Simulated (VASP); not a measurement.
# Cd2TeO (Amm2) in VASP: single point with PBE

Aim: the single point of Cd2TeO with PBE.

Program: VASP 6.6.1. These are calculated values, not measurements. Logs are shortened: lines on timing, memory, paths and dates and some standing lists are left out, and cuts for length are marked.

## Step 1: The cell of the first run

It takes space group Amm2 (No. 38, orthorhombic). Conventional cell: a = 4.369 Å, b = 3.319 Å, c = 12.194 Å, α = 90.00°, β = 90.00°, γ = 90.00°. Within 3.5 Å of Cd (site symmetry mm2) lie 2 O at 2.40 Å and 6 Cd at 3.03 to 3.32 Å and 4 Te at 3.49 Å. Within 4.2 Å of Cd (site symmetry mm2) lie 6 Cd at 3.03 to 3.32 Å and 3 Te at 3.13 to 3.44 Å and 6 O at 3.74 to 4.11 Å. Within 2.9 Å of Te (site symmetry mm2) lie 2 O at 2.22 Å. Within 2.9 Å of O (site symmetry mm2) lie 2 Te at 2.22 Å and 2 Cd at 2.40 Å.

The cell was generated, and may not be a known phase.

## Step 2: Single point, PBE

Contents of INCAR:

```
PREC = Accurate
ENCUT = 600
EDIFF = 1E-6
ISMEAR = 0
SIGMA = 0.15
LREAL = F
LASPH = T
NELM = 120
ALGO = Normal
ISIF = 2
LWAVE = F
LCHARG = F
GGA = PE
NBANDS = 26
GGA_COMPAT = F
```

Contents of KPOINTS:

```
Automatic mesh
0
Gamma
  3 4 4
```

Contents of POSCAR:

```
Cd2TeO
1.0
    4.3688097654      0.0000000000      0.0000000000
    0.0000000000      1.6596544249      6.0972227318
    0.0000000000     -1.6596544249      6.0972227318
Cd Te O
2 1 1
Direct
    0.0000000000      0.8217911875      0.8217911875
    0.5000000000      0.2156729721      0.2156729721
    0.5000000000      0.4981356675      0.4981356675
    0.0000000000      0.4644001729      0.4644001729
```

Potentials or basis: VASP PAW PBE potentials, release 64 (Cd, Te, O).

Command:

```console
$ cat potpaw_PBE.64/Cd/POTCAR potpaw_PBE.64/Te/POTCAR potpaw_PBE.64/O/POTCAR > POTCAR
$ mpirun -np 1 vasp_std > vasp.out
```

OUTCAR:

```text
PREC = Accurate
   ENCUT = 600
   EDIFF = 1E-6
   ISMEAR = 0
   LREAL = F
   LASPH = T
   NELM = 120
   ISIF = 2
   GGA = PE

 ion  position               nearest neighbor table
   1  0.000  0.822  0.822-   4 2.40   4 2.40   2 3.03   2 3.03   2 3.03   2 3.03   3 3.49   3 3.49
                             3 3.49   3 3.49
   2  0.500  0.216  0.216-   1 3.03   1 3.03   1 3.03   1 3.03   3 3.13   3 3.13   3 3.44
   3  0.500  0.498  0.498-   4 2.22   4 2.22   2 3.13   2 3.13   2 3.44   1 3.49   1 3.49   1 3.49
                             1 3.49
   4  0.000  0.464  0.464-   3 2.22   3 2.22   1 2.40   1 2.40

  LATTYP: Found a base centered orthorhombic cell.
 ALAT       =     3.3193088498
 B/A-ratio  =     3.6737905436
 C/A-ratio  =     1.3161805554

  Lattice vectors:

 A1 = (   0.0000000000,   1.6596544249,  -6.0972227318)
 A2 = (   0.0000000000,   1.6596544249,   6.0972227318)
 A3 = (   4.3688097654,   0.0000000000,   0.0000000000)

Analysis of symmetry for initial positions (statically):
=====================================================================
 Subroutine PRICEL returns:
 Original cell was already a primitive cell.

 Routine SETGRP: Setting up the symmetry group for a
 base centered orthorhombic supercell.

 Subroutine GETGRP returns: Found  4 space group operations
 (whereof  4 operations were pure point group operations)
 out of a pool of  8 trial point group operations.

The static configuration has the point symmetry C_2v.

Analysis of symmetry for dynamics (positions and initial velocities):
=====================================================================
 Subroutine PRICEL returns:
 Original cell was already a primitive cell.

 Routine SETGRP: Setting up the symmetry group for a
 base centered orthorhombic supercell.

 Subroutine GETGRP returns: Found  4 space group operations
 (whereof  4 operations were pure point group operations)
 out of a pool of  8 trial point group operations.

The dynamic configuration has the point symmetry C_2v.

 Subroutine INISYM returns: Found  4 space group operations
 (whereof  4 operations are pure point group operations),
 and found     1 'primitive' translations

[... 81 lines left out ...]
   ISPIN  =      1    spin polarized calculation?
   LNONCOLLINEAR =      F non collinear calculations
   LSORBIT =      F    spin-orbit coupling
   LASPH  =      T    aspherical Exc in radial PAW
   ENCUT  =  600.0 eV  44.10 Ry    6.64 a.u.   8.73 12.62 12.62*2*pi/ulx,y,z
   NELM   =    120;   NELMIN=  2; NELMDL= -5     # of ELM steps
   EDIFF  = 0.1E-05   stopping-criterion for ELM
   LREAL  =      F    real-space projection
   EDIFFG = 0.1E-04   stopping-criterion for IOM
   NSW    =      0    number of steps for IOM
   IBRION =     -1    ionic relax: 0-MD 1-quasi-New 2-CG
   NFREE  =      0    steps in history (QN), initial steepest desc. (CG)
   ISIF   =      2    stress and relaxation
   ISYM   =      2    0-nonsym 1-usesym 2-fastsym
   POTIM  = 0.5000    time-step for ionic-motion
   TEBEG  =    0.0;   TEEND  =   0.0 temperature during run
   PSTRESS=    0.0 pullay stress
   NELECT =      36.0000    total number of electrons
   NUPDOWN=      -1.0000    fix difference up-down
   EMIN   =  10.00;   EMAX   =-10.00  energy-range for DOS
   EFERMI =   0.00;   METHOD = LEGACY
   ISMEAR =     0;   SIGMA  =   0.15  broadening in eV -4-tet -1-fermi 0-gaus
   EFERMI_NEDOS =   21; number of points for ismear=-14 and -15
   IALGO  =     38    algorithm
   IMIX   =      4    mixing-type and parameters
     AMIX     =   0.40;   BMIX     =  1.00
     AMIX_MAG =   1.60;   BMIX_MAG =  1.00
  volume/ion in A,a.u.               =      22.10       149.17
  Fermi-wavevector in a.u.,A,eV,Ry     =   1.213374  2.292945 20.031540  1.472277
  Thomas-Fermi vector in A             =   2.348828
   LORBIT       =      0    0 simple, 1 ext, 2 COOP (PROOUT), +10 PAW based schemes
   GGA     = PE    functional components
   LHFCALC =     F    Hartree Fock is set to
   AEXX    =    0.0000 exact exchange contribution
   IVDW    =     0    specifies the selected vdW correction
   LEPSILON=     F    determine dielectric tensor
   LRPA    =     F    only Hartree local field effects (RPA)
 non-spin polarized calculation
 Gauss-broadening in eV      SIGMA  =   0.15
  energy-cutoff  :      600.00
  volume of cell :       88.42
 maximum number of plane-waves:      2974
 NGX is ok and might be reduce to    36
   NGX = 17   NGY = 25   NGZ = 25

 number of electron      35.9999994 magnetization

 Free energy of the ion-electron system (eV)
  ---------------------------------------------------
  ext. energy  EPLUGINS =         0.00000000
  ---------------------------------------------------
  free energy    TOTEN  =       -10.75982164 eV

  energy without entropy =      -10.74654979  energy(sigma->0) =      -10.75318572

 E-fermi :   3.4730     XC(G=0):  -9.9964

 val. band max:        3.4114110557   @ k =   0.3333  -0.2500   0.2500
 cond. band min:       3.7025795869   @ k =   0.0000  -0.2500   0.2500
 fundamental gap:      0.2911685312
 Fermi energy:         3.4729597067

 k-point     1 :       0.0000    0.0000    0.0000
  band No.  band energies     occupation
      1     -14.8893      2.00000
      2      -7.4897      2.00000
      3      -5.3876      2.00000
      4      -5.0644      2.00000
      5      -5.0286      2.00000
      6      -4.9297      2.00000
[... 395 lines left out ...]
     25      12.8531      0.00000
     26      13.2894      0.00000

------------------------ aborting loop because EDIFF is reached ----------------------------------------

  FORCE on cell =-STRESS in cart. coord.  units (eV):
  Direction    XX          YY          ZZ          XY          YZ          ZX
  --------------------------------------------------------------------------------------
  -------------------------------------------------------------------------------------
  Total       -0.0284848     -0.0082843      0.0612315      0.0000000      0.0000000      0.0000000
  in kB       -0.5161565     -0.1501156      1.1095396      0.0000000      0.0000000      0.0000000
  external PRESSURE =       0.1477558 kB  Pullay stress =       0.0000000 kB

 VOLUME and BASIS-vectors are now :
 -----------------------------------------------------------------------------
  energy-cutoff  :      600.00
  volume of cell :       88.42
      direct lattice vectors                 reciprocal lattice vectors
     4.368809765  0.000000000  0.000000000     0.228895295  0.000000000  0.000000000
     0.000000000  1.659654425  6.097222732     0.000000000  0.301267536  0.082004549
     0.000000000 -1.659654425  6.097222732     0.000000000 -0.301267536  0.082004549

 POSITION                                       TOTAL-FORCE (eV/Angst)
 -----------------------------------------------------------------------------------
      0.00000      0.00000     10.02129         0.000000      0.000000     -0.046491
      2.18440      0.00000      2.63001         0.000000      0.000000     -0.048546
      2.18440      0.00000      6.07449         0.000000      0.000000      0.064042
      0.00000      0.00000      5.66310         0.000000      0.000000      0.030995
 -----------------------------------------------------------------------------------
    total drift:                                0.000000      0.000000      0.001179

  FREE ENERGIE OF THE ION-ELECTRON SYSTEM (eV)
  ---------------------------------------------------
  free  energy   TOTEN  =       -10.7598216375 eV

  energy  without entropy=      -10.7465497928  energy(sigma->0) =      -10.75318572
```

OSZICAR:

```text
N       E                     dE             d eps       ncg     rms          rms(c)
DAV:   1     0.275794835974E+03    0.27579E+03   -0.19404E+04   728   0.145E+03
DAV:   2     0.309939953979E+01   -0.27270E+03   -0.26176E+03   776   0.351E+02
DAV:   3    -0.128300799326E+02   -0.15929E+02   -0.15773E+02   874   0.837E+01
DAV:   4    -0.129888291481E+02   -0.15875E+00   -0.15857E+00   802   0.776E+00
DAV:   5    -0.129906718047E+02   -0.18427E-02   -0.18426E-02   850   0.793E-01    0.144E+01
DAV:   6    -0.109343620320E+02    0.20563E+01   -0.92296E+00   962   0.347E+01    0.913E+00
DAV:   7    -0.107774475548E+02    0.15691E+00   -0.23482E+00   768   0.980E+00    0.640E+00
DAV:   8    -0.107675131372E+02    0.99344E-02   -0.38143E-01   776   0.400E+00    0.870E-01
DAV:   9    -0.107596764824E+02    0.78367E-02   -0.40699E-02   784   0.147E+00    0.254E-01
DAV:  10    -0.107598281746E+02   -0.15169E-03   -0.50513E-03   752   0.471E-01    0.259E-01
DAV:  11    -0.107598105287E+02    0.17646E-04   -0.26255E-04   800   0.102E-01    0.993E-02
DAV:  12    -0.107598222236E+02   -0.11695E-04   -0.28715E-05   786   0.404E-02    0.108E-02
DAV:  13    -0.107598216375E+02    0.58606E-06   -0.69742E-06   776   0.172E-02
   1 F= -.10759822E+02 E0= -.10753186E+02  d E =-.132718E-01
```

Run time: 1.9 min. Hardware: 1 thread of Intel Xeon (Emerald Rapids), shared host; peak memory 0.3 GiB.

Results:

* Free energy: -10.7598 eV
* Pressure: 0.0 GPa
* Largest force: 0.064 eV/Å
* Band gap on the k mesh: zero (bands 18 and 19 overlap by 2.22 eV)

Forces on the atoms (eV/Å):
```
Cd   0.000  0.000 -0.046
Cd   0.000  0.000 -0.049
Te   0.000  0.000  0.064
O    0.000  0.000  0.031
```

Stress tensor (GPa, compression positive):
```
-0.05  0.00  0.00
 0.00 -0.02  0.00
 0.00  0.00  0.11
```

Caveat: the k points lie up to 0.49 Å⁻¹ apart, too coarse for converged energies and pressures of a metal; spin-orbit coupling is left out, which moves the levels of the heavy elements.

The gap in the log of VASP goes by the Fermi energy; the results here count the filled bands.